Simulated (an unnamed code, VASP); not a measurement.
**Tl in VASP and in the unnamed code**

```
Tl
1.0
     3.46344    0.00000    0.00000
    -1.73172    2.99942    0.00000
     0.00000    0.00000    5.50746
Tl
2
Direct
  0.33333 0.66667 0.25000
  0.66667 0.33333 0.75000
```

Alike in both runs: functional PBEsol; k mesh 18 × 18 × 10; occupations gaussian, width 0.1 eV; no spin polarisation.

The unnamed code relaxed the structure, and its values are those at the end. VASP's run is a single point on that final structure, the one shown.

|  | VASP | unnamed code |
| --- | --- | --- |
| version | VASP 6.6.1 | unnamed code |
| potentials or method | VASP PAW PBE potentials, release 64 (Tl_d) | scalar-relativistic, plane waves, PAW |
| plane-wave cutoff (eV) | 500 | 420 |
| valence electrons in the cell | 26 | 26 |

|  | VASP | unnamed code | unnamed code less VASP |
| --- | --- | --- | --- |
| gap on the k mesh at the Fermi level (eV) | none | none | - |
| pressure (GPa) | -0.1 | 0.0 | +0.06 |

VASP's potentials were made for PBE, not for PBEsol. A gap of «none» marks a metal or a gap that the smearing closes.

Spin-orbit coupling is off throughout.
